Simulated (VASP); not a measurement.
Input of a VASP 6.6.1 run:

INCAR

```
SYSTEM = CdH2O2
PREC = Accurate
ENCUT = 520
EDIFF = 1E-6
ISMEAR = 0
SIGMA = 0.05
LREAL = .FALSE.
LASPH = .TRUE.
NELM = 100
ALGO = Normal
ISIF = 2
LWAVE = .FALSE.
LCHARG = .FALSE.
GGA = PS
NBANDS = 21
```

KPOINTS

```
regular mesh
0
G
  9 9 6
  0 0 0
```

POSCAR

```
CdH2O2
1.0
    3.8398216553      0.0000000000      0.0000000000
   -1.9199108277      3.3253830995      0.0000000000
    0.0000000000      0.0000000000      4.5302208600
Cd H O
1 2 2
Direct
    0.3333333333      0.6666666667      0.9873000000
    0.0000000000      0.0000000000      0.0080770000
    0.6666666667      0.3333333333      0.4318850000
    0.0000000000      0.0000000000      0.7861940000
    0.6666666667      0.3333333333      0.2118940000
```

Potentials or basis: VASP PAW PBE potentials, release 64 (Cd, H, O).

Launch:

```sh
$ cat potpaw_PBE.64/Cd/POTCAR potpaw_PBE.64/H/POTCAR potpaw_PBE.64/O/POTCAR > POTCAR
$ mpirun -np 1 vasp_std > vasp.out
```

What does it give for the band gap on the k mesh?

1.12 eV (least direct gap 1.61 eV).

Estimate the largest force.

0.968 eV/Å.

Estimate the pressure.

-5.7 GPa.

Stress tensor (GPa, compression positive):
```
-5.40  0.00  0.00
 0.00 -5.40  0.00
 0.00  0.00 -6.42
```

Caveat: the cell differs from its parent crystal (strain +0.0200 x Voigt [0, 0, 1, 0, 0, 0]); the cell stands under tension; the PAW data sets were made with another functional, which shifts forces and pressure a little. A k mesh can miss the band edges.

The PBEsol single point behind this (5 atoms in its input) took 30 s on one MPI rank of Intel Xeon 8481C. The host was shared, so the time is rough.
